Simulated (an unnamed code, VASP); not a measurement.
# One calculation of ZnPdF6, two programs

The input INCAR:

```
SYSTEM = ZnPdF6
PREC = Accurate
ENCUT = 520
EDIFF = 1E-7
ISMEAR = 0
SIGMA = 0.05
LREAL = .FALSE.
LASPH = .TRUE.
NELM = 150
ALGO = Normal
ISIF = 2
LWAVE = .FALSE.
LCHARG = .TRUE.
ISPIN = 2
MAGMOM = 0 0 0 0 0 0 0 0
LORBIT = 11
LMAXMIX = 4
LDAU = .TRUE.
LDAUTYPE = 1
LDAUL = -1 2 -1
LDAUU = 0 6 0
LDAUJ = 0 0.9 0
LDAUPRINT = 1
GGA = CA
LELF = .TRUE.
LVHAR = .TRUE.
NBANDS = 46
```

The input KPOINTS:

```
regular mesh
0
G
  5 5 5
  0 0 0
```

The input POSCAR:

```
ZnPdF6
1.0
    2.4749988000      1.4289412200      4.5633300700
   -2.4749988000      1.4289412200      4.5633300700
    0.0000000000     -2.8578824400      4.5633300700
Zn Pd F
1 1 6
Direct
    0.5000000000      0.5000000000      0.5000000000
    0.0000000000      0.0000000000      0.0000000000
    0.2440000000      0.6240000000      0.9070000000
    0.9070000000      0.2440000000      0.6240000000
    0.6240000000      0.9070000000      0.2440000000
    0.7560000000      0.3760000000      0.0930000000
    0.0930000000      0.7560000000      0.3760000000
    0.3760000000      0.0930000000      0.7560000000
```

Input for the unnamed code:

```yaml
crystal:
  lattice:
    - [2.4749988, 1.42894122, 4.56333007]
    - [-2.4749988, 1.42894122, 4.56333007]
    - [0.0, -2.85788244, 4.56333007]
  atoms:
    - { symbol: Zn, position: [0.5, 0.5, 0.5] }
    - { symbol: Pd, position: [0.0, 0.0, 0.0], spin: 4.0 }
    - { symbol: F, position: [0.244, 0.624, 0.907] }
    - { symbol: F, position: [0.907, 0.244, 0.624] }
    - { symbol: F, position: [0.624, 0.907, 0.244] }
    - { symbol: F, position: [0.756, 0.376, 0.093] }
    - { symbol: F, position: [0.093, 0.756, 0.376] }
    - { symbol: F, position: [0.376, 0.093, 0.756] }
basis:
  ecutwfc: 420
  ecutrho_ratio: 4
kpoints:
  mp_grid: { grid: [5, 5, 5] }
hamiltonian:
  xc: lda
  hubbard:
    sites:
      - { site: 1, l: d, u: 6.0, j: 0.9, starting_ns: [{ spin: up, occupation_matrix: s1up }, { spin: down, occupation_matrix: s1down }] }
    occupation_matrices:
      s1up:
        matrix:
          - [0.97, 0.0, 0.0, 0.0, 0.0]
          - [0.0, 0.97, 0.0, 0.0, 0.0]
          - [0.0, 0.0, 0.97, 0.0, 0.0]
          - [0.0, 0.0, 0.0, 0.97, 0.0]
          - [0.0, 0.0, 0.0, 0.0, 0.97]
      s1down:
        matrix:
          - [0.10474, -0.1949, 0.14405, 0.11863, -0.0226]
          - [-0.1949, 0.46826, -0.33132, -0.27285, 0.05197]
          - [0.14405, -0.33132, 0.26489, 0.20167, -0.03841]
          - [0.11863, -0.27285, 0.20167, 0.18609, -0.03164]
          - [-0.0226, 0.05197, -0.03841, -0.03164, 0.02603]
    ns_hold: { iters: 5 }
scf:
  occupations: { method: gaussian, width: 0.05 }
  lower_state_search: "off"
  max_iter: 150
output:
  forces: true
  stress: true
  eigenvalues: true
  populations: true
  hubbard: { sites: [{ site: 1, l: d }] }
magnetization:
  spin_polarized: true
```

Alike in both runs: task single point; functional LDA; k mesh 5 × 5 × 5; occupations gaussian, width 0.05 eV; collinear spin; Hubbard terms Pd d U = 6.0 eV, J = 0.9 eV.

|  | VASP | unnamed code |
| --- | --- | --- |
| version | VASP 6.6.1 | unnamed code |
| potentials or method | VASP PAW LDA potentials, release 64 (Zn, Pd, F), cutoff 520 eV | scalar-relativistic, plane waves, PAW |
| valence electrons in the cell | 64 | 72 |

The unnamed code gave:

```
gap on the k mesh at the Fermi level (eV)                     : 2.84
least direct gap on the mesh (eV)                             : 2.84
pressure (GPa)                                                : 2.6
traceless stress, the component that is largest in VASP (GPa) : -0.68
rms of the force components (eV/Å)                            : 0.955
```

Task: Estimate VASP's values.

Result: gap on the k mesh at the Fermi level (eV): 2.72; least direct gap on the mesh (eV): 2.72; pressure (GPa): -2.8; traceless stress, the component that is largest in VASP (GPa): -0.26; rms of the force components (eV/Å): 0.523.

LDA's correlation is that of Perdew and Zunger in VASP and of Perdew and Wang (1992) in the unnamed code. The programs project onto different local orbitals, so the same U acts differently, and such runs can settle in different states. Atom by atom the forces differ by 0.454 eV/Å (rms over components). VASP's potentials hold 64 valence electrons a cell and the unnamed code's 72, so a difference there can come from the potentials and not from the codes. The unnamed code's warnings: seeded moment not kept, specified occupation not kept, symmetry narrowed by occupation matrices.

Run times:

|  | unnamed code | VASP |
| --- | --- | --- |
| wall time | 20 s | not given |
| run on | 4 threads | 1 core |
| processor | Arm Neoverse V2 | AMD EPYC 9R45 (Zen 5) |
| launch command | `dft run input.yaml --threads 4 --pin off --max-ram 6144MiB --backend cpu --events-out ev --progress --plain --runs-dir out` | `mpirun -np 1 vasp_std > vasp.out` |

Each time is that of a single run on a host shared with other jobs, which can slow it. A run may also have computed things that aren't shown. The unnamed code was a development build. These times show the scale of the cost.
